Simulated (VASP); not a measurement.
MnO2:

```
Mn O
1.0
     4.39830    0.00000    0.00000
     0.00000    4.39830    0.00000
     0.00000    0.00000    2.87300
Mn O
2 4
Direct
  0.00000 0.00000 0.00000
  0.50000 0.50000 0.50000
  0.30515 0.30515 0.00000
  0.19485 0.80515 0.50000
  0.69485 0.69485 0.00000
  0.80515 0.19485 0.50000
```

Base run:

```yaml
Program: VASP 6.6.1
Functional: PBE
Potentials_or_basis: VASP PAW PBE potentials, release 64 (Mn_sv, O)
Cutoff: 700 eV
k_mesh: 6 × 6 × 10
Occupations: fermi-dirac, width 0.05 eV
Spin: collinear spin, ferromagnetic start
Starting_moments: "[4.5, 4.5, 0.0, 0.0, 0.0, 0.0] μB"
Hubbard_terms: Mn d U = 4.0 eV
```

Its results: band gap on the k mesh zero (filled and empty bands overlap); pressure 9.1 GPa; largest force 0.079 eV/Å.

**Question.** The run is repeated on the same cell with these changes: spin from collinear spin, ferromagnetic start to no spin polarisation; further incar settings from ALGO = Normal; EDIFF = 1e-06; NBANDS = 40 to ALGO = Normal; EDIFF = 1e-06; NBANDS = 36. What comes out?

**Answer.** Band gap on the k mesh zero (bands 27 and 28 overlap by 1.17 eV); pressure -2.5 GPa; largest force 0.779 eV/Å.

Caveats: the cell stands under pressure (at least some runs); the run started ferromagnetic, and an antiferromagnetic order may lie lower in energy (at least some runs); the stress differs along the axes, from -6 to 5 GPa (at least some runs); U without spin polarisation on a metal has little footing (at least some runs).

Run times: of two timed runs behind this (PBE+U single point; inputs of 6 atoms), the shorter needed 3.2 min of wall time and the longer 5 min, on one MPI rank of Intel Xeon 6975P-C (Granite Rapids) or Intel Xeon Platinum 8488C (Sapphire Rapids). Launch command: `mpirun -np 1 vasp_std > vasp.out`. The hosts were shared, so the times are rough.
